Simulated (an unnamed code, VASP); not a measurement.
**Two plane-wave programs on B2AsH2**

```
B H As
1.0
     4.02277    0.00000    0.00000
    -2.01138    3.48382    0.00000
     0.00000    0.00000    4.06677
B H As
2 2 1
Direct
  0.33333 0.66667 0.77824
  0.66667 0.33333 0.22176
  0.00000 0.00000 0.87789
  0.00000 0.00000 0.12211
  0.00000 0.00000 0.50000
```

Change from the starting cell: species swapped into the K2PtC2 type (P-3m1, No. 164).

Alike in both runs: task relaxation of cell and atoms; functional PBE; k mesh 6 × 6 × 4; occupations gaussian, width 0.1 eV; no spin polarisation.

|  | VASP | unnamed code |
| --- | --- | --- |
| version | VASP 6.6.1 | unnamed code |
| potentials or method | VASP PAW PBE potentials, release 64 (B, H, As_d), cutoff 560 eV | scalar-relativistic, plane waves, PAW |
| valence electrons in the cell | 23 | 23 |

```tsv
	VASP	unnamed code	unnamed code less VASP
gap on the k mesh at the Fermi level, each at its own relaxed structure (eV)	none	none	-
relaxed volume (Å³/atom)	13.43	16.71	+3.283
relaxed length of the cell vector where the two differ most in proportion (Å)	6.564	8.781	+2.2171
```

A gap of «none» marks a metal or a gap that the smearing closes. One of these differences is far larger than is usual between the two programs; its cause wasn't traced.

The k mesh is coarse, so the values compare programs but aren't converged. Noted on VASP's run: the volume moved by over 15 %.

Run times:

- unnamed code: 162 s of wall time on 1 thread of an Intel Xeon at 2.5 GHz (Skylake/Cascade Lake), started by `dft run input.yaml --threads 1 --pin off --max-ram 2560MiB --backend cpu --events-out ev --progress --plain --runs-dir out`.

Each time is that of a single run on a shared host, so it is rough. The unnamed code's time covers its whole relaxation, of 35 steps. The unnamed code was a development build. These times show the scale of the cost.
